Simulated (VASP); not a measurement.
# H (Im-3m) in VASP: a series of runs

Runs on H. Level: PBE. Tasks: electric field gradients.

Everything below comes from runs of VASP 6.6.1. Logs are shortened: lines on timing, memory, paths and dates and some standing lists are left out, and cuts for length are marked.

### 1 The cell of the first run

Symmetry: Im-3m, No. 229, cubic system. Conventional cell: a = 1.780 Å, b = 1.780 Å, c = 1.780 Å, α = 90.00°, β = 90.00°, γ = 90.00°. Within 2.1 Å of H (site symmetry m-3m) lie 14 H at 1.54 to 1.78 Å.

### 2 Electric field gradients, PBE (volume scaled by 0.95)

File INCAR:

```
SYSTEM = H
ALGO = Normal
EDIFF = 1E-8
ENCUT = 520
GGA = PE
ISIF = 2
ISMEAR = -1
LASPH = .TRUE.
LCHARG = .FALSE.
LEFG = .TRUE.
LREAL = .FALSE.
LWAVE = .FALSE.
NBANDS = 6
NELM = 80
PREC = Accurate
SIGMA = 0.05
```

File KPOINTS:

```
k-points
0
G
  20 20 20
  0 0 0
```

File POSCAR:

```
H
1.0
   -0.8898372706      0.8898372706      0.8898372706
    0.8898372706     -0.8898372706      0.8898372706
    0.8898372706      0.8898372706     -0.8898372706
H
1
Direct
    0.0000000000      0.0000000000      0.0000000000
```

Potentials or basis: VASP PAW PBE potentials, release 64 (H).

The run is started by

```console
> cat potpaw_PBE.64/H/POTCAR > POTCAR
> mpirun -np 1 vasp_std > vasp.out
```

OUTCAR:

```text
SYSTEM = H
   EDIFF = 1E-8
   ENCUT = 520
   GGA = PE
   ISIF = 2
   ISMEAR = -1
   LASPH = .TRUE.
   LREAL = .FALSE.
   NELM = 80
   PREC = Accurate

 ion  position               nearest neighbor table
   1  0.000  0.000  0.000-

  LATTYP: Found a body centered cubic cell.
 ALAT       =     1.7796745412

  Lattice vectors:

 A1 = (  -0.8898372706,   0.8898372706,   0.8898372706)
 A2 = (   0.8898372706,  -0.8898372706,   0.8898372706)
 A3 = (   0.8898372706,   0.8898372706,  -0.8898372706)

Analysis of symmetry for initial positions (statically):
=====================================================================
 Subroutine PRICEL returns:
 Original cell was already a primitive cell.

 Routine SETGRP: Setting up the symmetry group for a
 body centered cubic supercell.

 Subroutine GETGRP returns: Found 48 space group operations
 (whereof 48 operations were pure point group operations)
 out of a pool of 48 trial point group operations.

The static configuration has the point symmetry O_h .

Analysis of symmetry for dynamics (positions and initial velocities):
=====================================================================
 Subroutine PRICEL returns:
 Original cell was already a primitive cell.

 Routine SETGRP: Setting up the symmetry group for a
 body centered cubic supercell.

 Subroutine GETGRP returns: Found 48 space group operations
 (whereof 48 operations were pure point group operations)
 out of a pool of 48 trial point group operations.

The dynamic configuration has the point symmetry O_h .

 Subroutine INISYM returns: Found 48 space group operations
 (whereof 48 operations are pure point group operations),
 and found     1 'primitive' translations

----------------------------------------------------------------------------------------

                                     Primitive cell

  volume of cell :       2.8183

  direct lattice vectors                    reciprocal lattice vectors
    -0.889837271  0.889837271  0.889837271     0.000000000  0.561900492  0.561900492
     0.889837271 -0.889837271  0.889837271     0.561900492  0.000000000  0.561900492
     0.889837271  0.889837271 -0.889837271     0.561900492  0.561900492  0.000000000

  length of vectors
     1.541243363  1.541243363  1.541243363     0.794647296  0.794647296  0.794647296

  position of ions in fractional coordinates (direct lattice)
     0.000000000  0.000000000  0.000000000

  ion indices of the primitive-cell ions
   primitive index   ion index
                 1           1

----------------------------------------------------------------------------------------

 KPOINTS: k-points

Automatic generation of k-mesh.
 Grid dimensions read from file:
 generate k-points for:   20   20   20

 Generating k-lattice:

  Cartesian coordinates                     Fractional coordinates (reciprocal lattice)
     0.000000000  0.028095025  0.028095025     0.050000000  0.000000000  0.000000000
     0.028095025  0.000000000  0.028095025     0.000000000  0.050000000  0.000000000
     0.028095025  0.028095025  0.000000000     0.000000000  0.000000000  0.050000000

  Length of vectors
     0.039732365  0.039732365  0.039732365

  Shift w.r.t. Gamma in fractional coordinates (k-lattice)
     0.000000000  0.000000000  0.000000000

 Subroutine IBZKPT returns following result:
 ===========================================

 Found    256 irreducible k-points:

 Following reciprocal coordinates:
            Coordinates               Weight
  0.000000  0.000000  0.000000      1.000000
  0.050000  0.000000  0.000000     12.000000
  0.100000  0.000000  0.000000     12.000000
  0.150000  0.000000  0.000000     12.000000
  0.200000  0.000000  0.000000     12.000000
  0.250000  0.000000  0.000000     12.000000
[... 16 lines left out ...]
  0.200000  0.100000  0.000000     48.000000
  0.250000  0.100000  0.000000     48.000000
 [... further k-points ...]
   k-points           NKPTS =    256   k-points in BZ     NKDIM =    256   number of bands    NBANDS=      6
   number of dos      NEDOS =    301   number of ions     NIONS =      1
   total plane-waves  NPLWV =   1728
   dimension x,y,z NGX =    12 NGY =   12 NGZ =   12
   dimension x,y,z NGXF=    24 NGYF=   24 NGZF=   24
   ions per type =               1
   NGX,Y,Z   is equivalent  to a cutoff of  12.94, 12.94, 12.94 a.u.
   NGXF,Y,Z  is equivalent  to a cutoff of  25.89, 25.89, 25.89 a.u.
 SYSTEM =  H
   PREC   = accura    normal or accurate (medium, high low for compatibility)
   ISTART =      0    job   : 0-new  1-cont  2-samecut
   ICHARG =      2    charge: 1-file 2-atom 10-const
   ISPIN  =      1    spin polarized calculation?
   LNONCOLLINEAR =      F non collinear calculations
   LSORBIT =      F    spin-orbit coupling
   LASPH  =      T    aspherical Exc in radial PAW
   ENCUT  =  520.0 eV  38.22 Ry    6.18 a.u.   2.87  2.87  2.87*2*pi/ulx,y,z
   NELM   =     80;   NELMIN=  2; NELMDL= -5     # of ELM steps
   EDIFF  = 0.1E-07   stopping-criterion for ELM
   LREAL  =      F    real-space projection
   EDIFFG = 0.1E-06   stopping-criterion for IOM
   NSW    =      0    number of steps for IOM
   IBRION =     -1    ionic relax: 0-MD 1-quasi-New 2-CG
   NFREE  =      0    steps in history (QN), initial steepest desc. (CG)
   ISIF   =      2    stress and relaxation
   ISYM   =      2    0-nonsym 1-usesym 2-fastsym
   POTIM  = 0.5000    time-step for ionic-motion
   TEBEG  =    0.0;   TEEND  =   0.0 temperature during run
   PSTRESS=    0.0 pullay stress
   NELECT =       1.0000    total number of electrons
   NUPDOWN=      -1.0000    fix difference up-down
   EMIN   =  10.00;   EMAX   =-10.00  energy-range for DOS
   EFERMI =   0.00;   METHOD = LEGACY
   ISMEAR =    -1;   SIGMA  =   0.05  broadening in eV -4-tet -1-fermi 0-gaus
   EFERMI_NEDOS =   21; number of points for ismear=-14 and -15
   IALGO  =     38    algorithm
   IMIX   =      4    mixing-type and parameters
     AMIX     =   0.40;   BMIX     =  1.00
     AMIX_MAG =   1.60;   BMIX_MAG =  1.00
  volume/ion in A,a.u.               =       2.82        19.02
  Fermi-wavevector in a.u.,A,eV,Ry     =   1.158984  2.190163 18.275954  1.343245
  Thomas-Fermi vector in A             =   2.295581
   LORBIT       =      0    0 simple, 1 ext, 2 COOP (PROOUT), +10 PAW based schemes
   GGA     = PE    functional components
   LHFCALC =     F    Hartree Fock is set to
   AEXX    =    0.0000 exact exchange contribution
   IVDW    =     0    specifies the selected vdW correction
   LEPSILON=     F    determine dielectric tensor
   LRPA    =     F    only Hartree local field effects (RPA)
 non-spin polarized calculation
  energy-cutoff  :      520.00
  volume of cell :        2.82
 maximum number of plane-waves:        83
   NGX =  5   NGY =  5   NGZ =  5

 number of electron       1.0000000 magnetization

 Free energy of the ion-electron system (eV)
  ---------------------------------------------------
  ext. energy  EPLUGINS =         0.00000000
  ---------------------------------------------------
  free energy    TOTEN  =        -2.13651762 eV

  energy without entropy =       -2.13570841  energy(sigma->0) =       -2.13611301

 E-fermi :   3.2920     XC(G=0): -11.3062

 val. band max:        3.2779444221   @ k =   0.3500   0.1000   0.0500
 cond. band min:       3.3615651373   @ k =  -0.3000   0.4000   0.2000
 fundamental gap:      0.0836207151
 Fermi energy:         3.2919692243

 k-point     1 :       0.0000    0.0000    0.0000
  band No.  band energies     occupation
      1     -13.7430      2.00000
      2      61.9067      0.00000
      3      79.8515      0.00000
      4      79.8515      0.00000
      5      79.8515      0.00000
      6      84.8516      0.00000

 k-point     2 :       0.0500    0.0000    0.0000
  band No.  band energies     occupation
      1     -13.5121      2.00000
      2      60.5110      0.00000
      3      76.4165      0.00000
      4      77.2038      0.00000
      5      78.4593      0.00000
      6      81.2863      0.00000
[... 181 lines left out ...]
 k-point    23 :       0.2000    0.1000    0.0000
  band No.  band energies     occupation
      1      -7.3221      2.00000
      2      38.6711      0.00000
      3      50.9459      0.00000
      4      61.1439      0.00000
      5      68.7162      0.00000
      6      79.7411      0.00000

 k-point    24 :       0.2500    0.1000    0.0000
  band No.  band energies     occupation
      1      -4.8369      2.00000
      2      32.6914      0.00000
      3      48.3317      0.00000
      4      59.0027      0.00000
      5      66.8274      0.00000
      6      78.0334      0.00000

 [... further k-points ...]
[... 5 lines left out ...]
  --------------------------------------------------------------------------------------
  -------------------------------------------------------------------------------------
  Total        0.0966608      0.0966608      0.0966608     -0.0000000     -0.0000000      0.0000000
  in kB       54.9501824     54.9501824     54.9501824     -0.0000000     -0.0000000      0.0000000
  external PRESSURE =      54.9501824 kB  Pullay stress =       0.0000000 kB

 VOLUME and BASIS-vectors are now :
 -----------------------------------------------------------------------------
  energy-cutoff  :      520.00
  volume of cell :        2.82
      direct lattice vectors                 reciprocal lattice vectors
    -0.889837271  0.889837271  0.889837271     0.000000000  0.561900492  0.561900492
     0.889837271 -0.889837271  0.889837271     0.561900492  0.000000000  0.561900492
     0.889837271  0.889837271 -0.889837271     0.561900492  0.561900492  0.000000000

 POSITION                                       TOTAL-FORCE (eV/Angst)
 -----------------------------------------------------------------------------------
      0.00000      0.00000      0.00000         0.000000      0.000000     -0.000000
 -----------------------------------------------------------------------------------
    total drift:                               -0.000000      0.000000      0.000000

  FREE ENERGIE OF THE ION-ELECTRON SYSTEM (eV)
  ---------------------------------------------------
  free  energy   TOTEN  =        -2.1365176158 eV

  energy  without entropy=       -2.1357084116  energy(sigma->0) =       -2.13611301

 Electric field gradients (V/A^2)
---------------------------------------------------------------------
 ion       V_xx      V_yy      V_zz      V_xy      V_xz      V_yz
---------------------------------------------------------------------
   1      -0.000    -0.000    -0.000    -0.000    -0.000    -0.000
---------------------------------------------------------------------

 Electric field gradients after diagonalization (V/A^2)
 (convention: |V_zz| > |V_xx| > |V_yy|)
----------------------------------------------------------------------
 ion       V_xx      V_yy      V_zz     asymmetry (V_yy - V_xx)/ V_zz
----------------------------------------------------------------------
   1       0.000     0.000    -0.001       0.000
----------------------------------------------------------------------

           NMR quadrupolar parameters

 Cq : quadrupolar parameter    Cq=e*Q*V_zz/h
 eta: asymmetry parameters     (V_yy - V_xx)/ V_zz
 Q  : nuclear electric quadrupole moment in mb (millibarn)
----------------------------------------------------------------------
 ion       Cq(MHz)       eta       Q (mb)
----------------------------------------------------------------------
   1      -0.000       0.000       1.000
----------------------------------------------------------------------
```

It took 2.7 s on 1 thread of AMD EPYC 9R45 (Zen 5), shared host; peak memory 0.07 GiB.

What came out:

```
Free energy : -2.1365 eV
Pressure    : 5.5 GPa
```

Levels at points of the mesh, in eV from the Fermi level:
```
           k point  band 1  band 2
(0.00, 0.00, 0.00)  -17.03   58.61
(0.50, 0.00, 0.00)    2.41   10.78
(0.50, 0.50, 0.50)   16.20   33.16
```

Caveat: without QUAD_EFG the Cq values of the log hold for a quadrupole moment of 1 mb, not for the nuclei.

### 3 Electric field gradients, PBE (volume scaled by 0.975)

File INCAR:

```
SYSTEM = H
PREC = Accurate
ENCUT = 520
EDIFF = 1E-8
ISMEAR = -1
SIGMA = 0.05
LREAL = .False.
LASPH = .True.
NELM = 80
ALGO = Normal
ISIF = 2
LWAVE = .False.
LCHARG = .False.
GGA = PE
LEFG = .True.
NBANDS = 6
```

File KPOINTS:

```
regular mesh
0
Gamma
  20 20 20
  0 0 0
```

File POSCAR:

```
H
1.0
   -0.8975753744      0.8975753744      0.8975753744
    0.8975753744     -0.8975753744      0.8975753744
    0.8975753744      0.8975753744     -0.8975753744
H
1
Direct
    0.0000000000      0.0000000000      0.0000000000
```

Potentials or basis: VASP PAW PBE potentials, release 64 (H).

The run is started by

```console
> cat potpaw_PBE.64/H/POTCAR > POTCAR
> mpirun -np 1 vasp_std > vasp.out
```

OUTCAR:

```text
SYSTEM = H
   PREC = Accurate
   ENCUT = 520
   EDIFF = 1E-8
   ISMEAR = -1
   LREAL = .False.
   LASPH = .True.
   NELM = 80
   ISIF = 2
   GGA = PE

 ion  position               nearest neighbor table
   1  0.000  0.000  0.000-

  LATTYP: Found a body centered cubic cell.
 ALAT       =     1.7951507488

  Lattice vectors:

 A1 = (  -0.8975753744,   0.8975753744,   0.8975753744)
 A2 = (   0.8975753744,  -0.8975753744,   0.8975753744)
 A3 = (   0.8975753744,   0.8975753744,  -0.8975753744)

Analysis of symmetry for initial positions (statically):
=====================================================================
 Subroutine PRICEL returns:
 Original cell was already a primitive cell.

 Routine SETGRP: Setting up the symmetry group for a
 body centered cubic supercell.

 Subroutine GETGRP returns: Found 48 space group operations
 (whereof 48 operations were pure point group operations)
 out of a pool of 48 trial point group operations.

The static configuration has the point symmetry O_h .

Analysis of symmetry for dynamics (positions and initial velocities):
=====================================================================
 Subroutine PRICEL returns:
 Original cell was already a primitive cell.

 Routine SETGRP: Setting up the symmetry group for a
 body centered cubic supercell.

 Subroutine GETGRP returns: Found 48 space group operations
 (whereof 48 operations were pure point group operations)
 out of a pool of 48 trial point group operations.

The dynamic configuration has the point symmetry O_h .

 Subroutine INISYM returns: Found 48 space group operations
 (whereof 48 operations are pure point group operations),
[... 141 lines left out ...]
 E-fermi :   3.0821     XC(G=0): -11.2098

 val. band max:        3.0660977181   @ k =   0.3500   0.1000   0.0500
 cond. band min:       3.1546053885   @ k =  -0.3000   0.4000   0.2000
 fundamental gap:      0.0885076705
 Fermi energy:         3.0820902112

 k-point     1 :       0.0000    0.0000    0.0000
  band No.  band energies     occupation
      1     -13.6318      2.00000
      2      60.5397      0.00000
      3      78.3363      0.00000
      4      78.3363      0.00000
      5      78.3363      0.00000
      6      83.3205      0.00000
[... 199 lines left out ...]
 k-point    24 :       0.2500    0.1000    0.0000
  band No.  band energies     occupation
      1      -4.8877      2.00000
      2      31.9879      0.00000
      3      47.3947      0.00000
      4      57.8989      0.00000
      5      65.5567      0.00000
      6      76.6017      0.00000

 [... further k-points ...]
[... 5 lines left out ...]
  --------------------------------------------------------------------------------------
  -------------------------------------------------------------------------------------
  Total        0.0421881      0.0421881      0.0421881      0.0000000      0.0000000      0.0000000
  in kB       23.3683136     23.3683136     23.3683136      0.0000000      0.0000000      0.0000000
  external PRESSURE =      23.3683136 kB  Pullay stress =       0.0000000 kB

 VOLUME and BASIS-vectors are now :
 -----------------------------------------------------------------------------
  energy-cutoff  :      520.00
  volume of cell :        2.89
      direct lattice vectors                 reciprocal lattice vectors
    -0.897575374  0.897575374  0.897575374     0.000000000  0.557056281  0.557056281
     0.897575374 -0.897575374  0.897575374     0.557056281  0.000000000  0.557056281
     0.897575374  0.897575374 -0.897575374     0.557056281  0.557056281  0.000000000

 POSITION                                       TOTAL-FORCE (eV/Angst)
 -----------------------------------------------------------------------------------
      0.00000      0.00000      0.00000        -0.000000      0.000000      0.000000
 -----------------------------------------------------------------------------------
    total drift:                               -0.000000     -0.000000     -0.000000

  FREE ENERGIE OF THE ION-ELECTRON SYSTEM (eV)
  ---------------------------------------------------
  free  energy   TOTEN  =        -2.1385696497 eV

  energy  without entropy=       -2.1377562416  energy(sigma->0) =       -2.13816295

 Electric field gradients (V/A^2)
---------------------------------------------------------------------
 ion       V_xx      V_yy      V_zz      V_xy      V_xz      V_yz
---------------------------------------------------------------------
   1      -0.000    -0.000    -0.000    -0.000    -0.000    -0.000
---------------------------------------------------------------------

 Electric field gradients after diagonalization (V/A^2)
 (convention: |V_zz| > |V_xx| > |V_yy|)
----------------------------------------------------------------------
 ion       V_xx      V_yy      V_zz     asymmetry (V_yy - V_xx)/ V_zz
----------------------------------------------------------------------
   1       0.000     0.000    -0.001       0.000
----------------------------------------------------------------------

           NMR quadrupolar parameters

 Cq : quadrupolar parameter    Cq=e*Q*V_zz/h
 eta: asymmetry parameters     (V_yy - V_xx)/ V_zz
 Q  : nuclear electric quadrupole moment in mb (millibarn)
----------------------------------------------------------------------
 ion       Cq(MHz)       eta       Q (mb)
----------------------------------------------------------------------
   1      -0.000       0.000       1.000
----------------------------------------------------------------------
```

OSZICAR:

```text
N       E                     dE             d eps       ncg     rms          rms(c)
DAV:   1    -0.212310661430E+01   -0.21231E+01   -0.20510E+02  3762   0.685E+01
DAV:   2    -0.213870345008E+01   -0.15597E-01   -0.15531E-01  3906   0.259E+00
DAV:   3    -0.213870486990E+01   -0.14198E-05   -0.14197E-05  3564   0.198E-02
DAV:   4    -0.213870486977E+01    0.12636E-09   -0.60477E-11  3894   0.387E-05
DAV:   5    -0.213870486987E+01   -0.10103E-09    0.48857E-14  3486   0.357E-08    0.347E-01
DAV:   6    -0.213866671437E+01    0.38156E-04   -0.19139E-06  3576   0.133E-02    0.208E-01
DAV:   7    -0.213856984060E+01    0.96874E-04   -0.41650E-06  3810   0.169E-02    0.114E-03
DAV:   8    -0.213856968648E+01    0.15412E-06   -0.26279E-09  3462   0.432E-04    0.529E-04
DAV:   9    -0.213856965638E+01    0.30093E-07   -0.39466E-09  3858   0.494E-04    0.176E-05
DAV:  10    -0.213856964966E+01    0.67210E-08   -0.58863E-12  1674   0.209E-05
   1 F= -.21385696E+01 E0= -.21381629E+01  d E =-.813408E-03
```

stdout:

```text
POSCAR found type information on POSCAR H
 POSCAR found :  1 types and       1 ions
 scaLAPACK will be used
 LDA part: xc-table for (Slater+PW92), standard interpolation
 POSCAR, INCAR and KPOINTS ok, starting setup
 FFT: planning ... GRIDC
 FFT: planning ... GRID_SOFT
 FFT: planning ... GRID
 WAVECAR not read
 entering main loop
ion   1
```

Wall time 2.7 s (1 thread of AMD EPYC 9R45 (Zen 5), shared host); peak memory 0.07 GiB.

What came out:

```
Free energy : -2.1386 eV
Pressure    : 2.3 GPa
```

Caveat: without QUAD_EFG the Cq values of the log hold for a quadrupole moment of 1 mb, not for the nuclei.

[end of part 1 of 2]
